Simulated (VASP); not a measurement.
# TiO2 (P4_2/mnm) in VASP: single point with r2SCAN

Aim: the single point of TiO2 with r2SCAN.

All numbers are computed with VASP 6.6.1; they aren't measurements. Logs are shortened: lines on timing, memory, paths and dates and some standing lists are left out, and cuts for length are marked.

## (1) The cell of the first run

Symmetry: P4_2/mnm, No. 136, tetragonal system. The conventional cell has a = 4.597 Å, b = 4.597 Å, c = 2.954 Å, α = 90.00°, β = 90.00°, γ = 90.00°. Within 2.6 Å of Ti (site symmetry mmm) lie 6 O at 1.95 to 1.98 Å. O (site symmetry m2m) has 3 Ti at 1.95 to 1.98 Å and 1 O at 2.54 Å within 2.6 Å.

## (2) Single point, r2SCAN

Input file POSCAR:

```
TiO2
1.0
    4.5968460591      0.0000000000      0.0000000000
    0.0000000000      4.5968460591      0.0000000000
    0.0000000000      0.0000000000      2.9535014566
Ti O
2 4
Direct
    0.0000000000      0.0000000000      0.0000000000
    0.5000000000      0.5000000000      0.5000000000
    0.3046430035      0.3046430035      0.0000000000
    0.1953569965      0.8046430035      0.5000000000
    0.6953569965      0.6953569965      0.0000000000
    0.8046430035      0.1953569965      0.5000000000
```

Input file INCAR.step1:

```
PREC     = Accurate       # precision mode
ENCUT    = 660            # plane-wave cutoff, eV
ISMEAR   = 0              # smearing method
SIGMA    = 0.01           # smearing width, eV
LREAL    = F              # projectors in reciprocal space
LASPH    = T              # aspherical terms in the spheres
NELM     = 120            # most SCF steps
NBANDS   = 33             # bands
GGA      = PE             # functional
ALGO     = Normal         # electronic algorithm
EDIFF    = 1E-5           # SCF threshold, eV
LWAVE    = T              # write WAVECAR
LCHARG   = F              # write CHGCAR
GGA_COMPAT= F
```

Input file INCAR.step2:

```
PREC     = Accurate       # precision mode
ENCUT    = 660            # plane-wave cutoff, eV
EDIFF    = 1E-6           # SCF threshold, eV
ISMEAR   = 0              # smearing method
SIGMA    = 0.01           # smearing width, eV
LREAL    = F              # projectors in reciprocal space
LASPH    = T              # aspherical terms in the spheres
NELM     = 120            # most SCF steps
ALGO     = Normal         # electronic algorithm
ISIF     = 2              # what is computed and relaxed
LWAVE    = F              # write WAVECAR
LCHARG   = T              # write CHGCAR
METAGGA  = R2SCAN         # meta-GGA
LMIXTAU  = T            
LELF     = T              # ELF
LVHAR    = T            
NBANDS   = 33             # bands
ISTART   = 1            
GGA_COMPAT= F
```

Input file KPOINTS:

```
Automatic mesh
0
Gamma
  4 4 6
```

Potentials or basis: VASP PAW PBE potentials, release 64 (Ti_sv, O).

The run is started by

```
cat potpaw_PBE.64/Ti_sv/POTCAR potpaw_PBE.64/O/POTCAR > POTCAR
cp INCAR.step1 INCAR
mpirun -np 1 vasp_std > vasp.out
cp INCAR.step2 INCAR
mpirun -np 1 vasp_std > vasp.out
```

OUTCAR:

```text
PREC = Accurate
   ENCUT = 660
   EDIFF = 1E-6
   ISMEAR = 0
   LREAL = F
   LASPH = T
   NELM = 120
   ISIF = 2
   METAGGA = R2SCAN
   ISTART = 1

 ion  position               nearest neighbor table
   1  0.000  0.000  0.000-   4 1.95   6 1.95   4 1.95   6 1.95   5 1.98   3 1.98
   2  0.500  0.500  0.500-   3 1.95   5 1.95   3 1.95   5 1.95   4 1.98   6 1.98
   3  0.305  0.305  0.000-   2 1.95   2 1.95   1 1.98
   4  0.195  0.805  0.500-   1 1.95   1 1.95   2 1.98
   5  0.695  0.695  0.000-   2 1.95   2 1.95   1 1.98
   6  0.805  0.195  0.500-   1 1.95   1 1.95   2 1.98

  LATTYP: Found a simple tetragonal cell.
 ALAT       =     4.5968460591
 C/A-ratio  =     0.6425060615

  Lattice vectors:

 A1 = (   4.5968460591,   0.0000000000,   0.0000000000)
 A2 = (   0.0000000000,   4.5968460591,   0.0000000000)
 A3 = (   0.0000000000,   0.0000000000,   2.9535014566)

Analysis of symmetry for initial positions (statically):
=====================================================================
 Subroutine PRICEL returns:
 Original cell was already a primitive cell.

 Routine SETGRP: Setting up the symmetry group for a
 simple tetragonal supercell.

 Subroutine GETGRP returns: Found 16 space group operations
 (whereof  8 operations were pure point group operations)
 out of a pool of 16 trial point group operations.

The static configuration has the point symmetry D_2h.
 The point group associated with its full space group is D_4h.

Analysis of symmetry for dynamics (positions and initial velocities):
=====================================================================
 Subroutine PRICEL returns:
 Original cell was already a primitive cell.

 Routine SETGRP: Setting up the symmetry group for a
 simple tetragonal supercell.

 Subroutine GETGRP returns: Found 16 space group operations
 (whereof  8 operations were pure point group operations)
 out of a pool of 16 trial point group operations.

The dynamic configuration has the point symmetry D_2h.
 The point group associated with its full space group is D_4h.

 Subroutine INISYM returns: Found 16 space group operations
 (whereof  8 operations are pure point group operations),
 and found     1 'primitive' translations

----------------------------------------------------------------------------------------

                                     Primitive cell

  volume of cell :      62.4104

  direct lattice vectors                    reciprocal lattice vectors
     4.596846059  0.000000000  0.000000000     0.217540459  0.000000000  0.000000000
     0.000000000  4.596846059  0.000000000     0.000000000  0.217540459  0.000000000
     0.000000000  0.000000000  2.953501457     0.000000000  0.000000000  0.338581177

  length of vectors
     4.596846059  4.596846059  2.953501457     0.217540459  0.217540459  0.338581177

  position of ions in fractional coordinates (direct lattice)
     0.000000000  0.000000000  0.000000000
     0.500000000  0.500000000  0.500000000
     0.304643003  0.304643003  0.000000000
     0.195356997  0.804643003  0.500000000
     0.695356997  0.695356997  0.000000000
     0.804643003  0.195356997  0.500000000

  ion indices of the primitive-cell ions
   primitive index   ion index
                 1           1
                 2           2
                 3           3
                 4           4
                 5           5
                 6           6

----------------------------------------------------------------------------------------

 KPOINTS: Automatic mesh

Automatic generation of k-mesh.
 Grid dimensions read from file:
 generate k-points for:    4    4    6

 Generating k-lattice:

  Cartesian coordinates                     Fractional coordinates (reciprocal lattice)
     0.054385115  0.000000000  0.000000000     0.250000000  0.000000000  0.000000000
     0.000000000  0.054385115  0.000000000     0.000000000  0.250000000  0.000000000
     0.000000000  0.000000000  0.056430196     0.000000000  0.000000000  0.166666667

  Length of vectors
     0.054385115  0.054385115  0.056430196

  Shift w.r.t. Gamma in fractional coordinates (k-lattice)
     0.000000000  0.000000000  0.000000000

 Subroutine IBZKPT returns following result:
 ===========================================

 Found     24 irreducible k-points:

 Following reciprocal coordinates:
            Coordinates               Weight
  0.000000  0.000000  0.000000      1.000000
  0.250000  0.000000  0.000000      4.000000
  0.500000  0.000000  0.000000      2.000000
  0.250000  0.250000  0.000000      4.000000
  0.500000  0.250000  0.000000      4.000000
  0.500000  0.500000  0.000000      1.000000
[... 16 lines left out ...]
  0.500000  0.250000  0.500000      4.000000
  0.500000  0.500000  0.500000      1.000000
   k-points           NKPTS =     24   k-points in BZ     NKDIM =     24   number of bands    NBANDS=     33
   number of dos      NEDOS =    301   number of ions     NIONS =      6
   total plane-waves  NPLWV =  44800
   dimension x,y,z NGX =    40 NGY =   40 NGZ =   28
   dimension x,y,z NGXF=    80 NGYF=   80 NGZF=   56
   ions per type =               2   4
   NGX,Y,Z   is equivalent  to a cutoff of  14.47, 14.47, 15.76 a.u.
   NGXF,Y,Z  is equivalent  to a cutoff of  28.93, 28.93, 31.52 a.u.
 SYSTEM =  unknown system
   PREC   = accura    normal or accurate (medium, high low for compatibility)
   ISTART =      1    job   : 0-new  1-cont  2-samecut
   ICHARG =      0    charge: 1-file 2-atom 10-const
   ISPIN  =      1    spin polarized calculation?
   LNONCOLLINEAR =      F non collinear calculations
   LSORBIT =      F    spin-orbit coupling
   LASPH  =      T    aspherical Exc in radial PAW
   ENCUT  =  660.0 eV  48.51 Ry    6.96 a.u.   9.63  9.63  6.19*2*pi/ulx,y,z
   NELM   =    120;   NELMIN=  2; NELMDL=  0     # of ELM steps
   EDIFF  = 0.1E-05   stopping-criterion for ELM
   LREAL  =      F    real-space projection
   EDIFFG = 0.1E-04   stopping-criterion for IOM
   NSW    =      0    number of steps for IOM
   IBRION =     -1    ionic relax: 0-MD 1-quasi-New 2-CG
   NFREE  =      0    steps in history (QN), initial steepest desc. (CG)
   ISIF   =      2    stress and relaxation
   ISYM   =      2    0-nonsym 1-usesym 2-fastsym
   POTIM  = 0.5000    time-step for ionic-motion
   TEBEG  =    0.0;   TEEND  =   0.0 temperature during run
   PSTRESS=    0.0 pullay stress
   NELECT =      48.0000    total number of electrons
   NUPDOWN=      -1.0000    fix difference up-down
   EMIN   =  10.00;   EMAX   =-10.00  energy-range for DOS
   EFERMI =   0.00;   METHOD = LEGACY
   ISMEAR =     0;   SIGMA  =   0.01  broadening in eV -4-tet -1-fermi 0-gaus
   EFERMI_NEDOS =   21; number of points for ismear=-14 and -15
   IALGO  =     38    algorithm
   IMIX   =      4    mixing-type and parameters
     AMIX     =   0.40;   BMIX     =  1.00
     AMIX_MAG =   1.60;   BMIX_MAG =  1.00
  volume/ion in A,a.u.               =      10.40        70.19
  Fermi-wavevector in a.u.,A,eV,Ry     =   1.499925  2.834447 30.610047  2.249775
  Thomas-Fermi vector in A             =   2.611492
   LORBIT       =      0    0 simple, 1 ext, 2 COOP (PROOUT), +10 PAW based schemes
   METAGGA = R2SCAN    functional components
   LHFCALC =     F    Hartree Fock is set to
   AEXX    =    0.0000 exact exchange contribution
   IVDW    =     0    specifies the selected vdW correction
   LEPSILON=     F    determine dielectric tensor
   LRPA    =     F    only Hartree local field effects (RPA)
 non-spin polarized calculation
 Gauss-broadening in eV      SIGMA  =   0.01
  energy-cutoff  :      660.00
  volume of cell :       62.41
 maximum number of plane-waves:      2441
 NGX is ok and might be reduce to    40

 number of electron      48.0000000 magnetization

 Free energy of the ion-electron system (eV)
  ---------------------------------------------------
  ext. energy  EPLUGINS =         0.00000000
  ---------------------------------------------------
  free energy    TOTEN  =       -69.81488725 eV

  energy without entropy =      -69.81488725  energy(sigma->0) =      -69.81488725

 E-fermi :   4.6994     XC(G=0): -12.1552

 val. band max:        4.5396423510   @ k =   0.0000   0.0000   0.0000
 cond. band min:       6.7701602532   @ k =   0.0000   0.0000   0.0000
 fundamental gap:      2.2305179022
 Fermi energy:         4.6993626546

 k-point     1 :       0.0000    0.0000    0.0000
  band No.  band energies     occupation
      1     -54.6019      2.00000
      2     -54.5841      2.00000
      3     -29.8692      2.00000
      4     -29.8692      2.00000
      5     -29.6908      2.00000
      6     -29.6908      2.00000
[... 25 lines left out ...]
     32      11.5282      0.00000
     33      11.5282      0.00000

 k-point     2 :       0.2500    0.0000    0.0000
  band No.  band energies     occupation
      1     -54.5993      2.00000
      2     -54.5866      2.00000
      3     -29.8485      2.00000
      4     -29.8469      2.00000
      5     -29.7153      2.00000
      6     -29.7136      2.00000
[... 25 lines left out ...]
     32      11.3308      0.00000
     33      11.3661      0.00000

 k-point     3 :       0.5000    0.0000    0.0000
  band No.  band energies     occupation
      1     -54.5929      2.00000
      2     -54.5929      2.00000
      3     -29.8125      2.00000
      4     -29.8125      2.00000
      5     -29.7518      2.00000
      6     -29.7518      2.00000
[... 25 lines left out ...]
     32      10.9957      0.00000
     33      11.1508      0.00000

 k-point     4 :       0.2500    0.2500    0.0000
  band No.  band energies     occupation
      1     -54.5974      2.00000
      2     -54.5885      2.00000
      3     -29.8753      2.00000
      4     -29.8129      2.00000
      5     -29.7514      2.00000
      6     -29.6870      2.00000
[... 673 lines left out ...]
     32      10.7594      0.00000
     33      10.9036      0.00000

 k-point    23 :       0.5000    0.2500    0.5000
  band No.  band energies     occupation
      1     -54.5514      2.00000
      2     -54.5514      2.00000
      3     -30.1084      2.00000
      4     -30.1084      2.00000
      5     -29.7115      2.00000
      6     -29.7115      2.00000
[... 25 lines left out ...]
     32      10.0788      0.00000
     33      11.6937      0.00000

 k-point    24 :       0.5000    0.5000    0.5000
  band No.  band energies     occupation
      1     -54.5514      2.00000
      2     -54.5514      2.00000
      3     -30.1016      2.00000
      4     -30.1016      2.00000
      5     -29.7187      2.00000
      6     -29.7187      2.00000
[... 25 lines left out ...]
     32      10.8090      0.00000
     33      10.8916      0.00000

------------------------ aborting loop because EDIFF is reached ----------------------------------------

  FORCE on cell =-STRESS in cart. coord.  units (eV):
  Direction    XX          YY          ZZ          XY          YZ          ZX
  --------------------------------------------------------------------------------------
  -------------------------------------------------------------------------------------
  Total        0.2980197      0.2980197      0.5839546      0.0000000      0.0000000      0.0000000
  in kB        7.6506525      7.6506525     14.9910664      0.0000000      0.0000000      0.0000000
  external PRESSURE =      10.0974572 kB  Pullay stress =       0.0000000 kB

 VOLUME and BASIS-vectors are now :
 -----------------------------------------------------------------------------
  energy-cutoff  :      660.00
  volume of cell :       62.41
      direct lattice vectors                 reciprocal lattice vectors
     4.596846059  0.000000000  0.000000000     0.217540459  0.000000000  0.000000000
     0.000000000  4.596846059  0.000000000     0.000000000  0.217540459  0.000000000
     0.000000000  0.000000000  2.953501457     0.000000000  0.000000000  0.338581177

 POSITION                                       TOTAL-FORCE (eV/Angst)
 -----------------------------------------------------------------------------------
      0.00000      0.00000      0.00000         0.000000      0.000000      0.000000
      2.29842      2.29842      1.47675         0.000000      0.000000      0.000000
      1.40040      1.40040      0.00000        -0.023481     -0.023481     -0.000000
      0.89803      3.69882      1.47675         0.023481     -0.023481      0.000000
      3.19645      3.19645      0.00000         0.023481      0.023481      0.000000
      3.69882      0.89803      1.47675        -0.023481      0.023481      0.000000
 -----------------------------------------------------------------------------------
    total drift:                                0.000000     -0.000000     -0.000000

  FREE ENERGIE OF THE ION-ELECTRON SYSTEM (eV)
  ---------------------------------------------------
  free  energy   TOTEN  =       -69.8148872491 eV

  energy  without entropy=      -69.8148872491  energy(sigma->0) =      -69.81488725
```

Run time: 7.2 min. Hardware: 1 thread of Intel Xeon 8259CL, shared host; peak memory 0.24 GiB.

Results:

| Item | Value |
| --- | --- |
| Free energy | -69.8149 eV |
| Pressure | 1.0 GPa |
| Largest force | 0.033 eV/Å |
| Band gap on the k mesh | 2.23 eV |

Forces on the atoms (eV/Å):
```
Ti   0.000  0.000  0.000
Ti   0.000  0.000  0.000
O   -0.023 -0.023  0.000
O    0.023 -0.023  0.000
O    0.023  0.023  0.000
O   -0.023  0.023  0.000
```

Levels at points of the mesh, in eV from the valence-band top:
```tsv
k point	band 21	band 22	band 23	band 24	band 25	band 26	band 27	band 28
(0.00, 0.00, 0.00)	-0.76	-0.49	-0.49	0.00	2.23	2.56	2.79	2.88
(0.50, 0.00, 0.00)	-1.70	-1.70	-0.77	-0.77	2.92	2.92	3.41	3.41
(0.50, 0.50, 0.00)	-1.38	-1.38	-1.13	-1.13	2.27	2.27	2.90	2.90
(0.00, 0.00, 0.50)	-2.40	-2.40	-1.48	-1.48	3.33	3.33	3.59	3.59
(0.50, 0.00, 0.50)	-2.07	-2.07	-1.09	-1.09	2.29	2.29	3.62	3.62
(0.50, 0.50, 0.50)	-1.31	-1.31	-0.72	-0.72	2.97	2.97	3.60	3.60
```

Caveat: the PAW data sets were made with another functional, which shifts forces and pressure a little.
